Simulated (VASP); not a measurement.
Set up this calculation in VASP 6.6.1, as the native input.

```yaml
Task: single point
Functional: PBE
Dispersion: D3(BJ)
Potentials_or_basis: VASP PAW PBE potentials, release 64 (Zn, S)
Cutoff: 500 eV
k_mesh: 6 × 6 × 6
Occupations: gaussian, width 0.1 eV
Spin: no spin polarisation
Dipole_correction: no
Further_INCAR_settings: ALGO = Normal; EDIFF = 1e-06; NBANDS = 16
```

The structure of ZnS lies in POSCAR:

```
ZnS
1.0
    0.0000000000      2.7020000000      2.7020000000
    2.7020000000      0.0000000000      2.7020000000
    2.7020000000      2.7020000000      0.0000000000
Zn S
1 1
Direct
    0.2500000000      0.2500000000      0.2500000000
    0.0000000000      0.0000000000      0.0000000000
```

One way to write it, as run:

INCAR

```
ALGO = Normal
EDIFF = 1E-6
ENCUT = 500
GGA = PE
GGA_COMPAT = F
ISIF = 2
ISMEAR = 0
IVDW = 12
LASPH = T
LCHARG = F
LREAL = F
LWAVE = F
NBANDS = 16
NELM = 120
PREC = Accurate
SIGMA = 0.1
```

KPOINTS

```
k-points
0
Gamma
  6 6 6
```

Potentials or basis: VASP PAW PBE potentials, release 64 (Zn, S).

Command:

```console
$ cat potpaw_PBE.64/Zn/POTCAR potpaw_PBE.64/S/POTCAR > POTCAR
$ mpirun -np 1 vasp_std > vasp.out
```

Results of the run:

- Pressure: -1.0 GPa
- Band gap on the k mesh: 2.11 eV
- Dispersion energy per atom: -0.308 eV

It took 14 s on 1 thread of Intel Xeon 8481C, with other jobs on the host, peak memory 0.16 GiB.
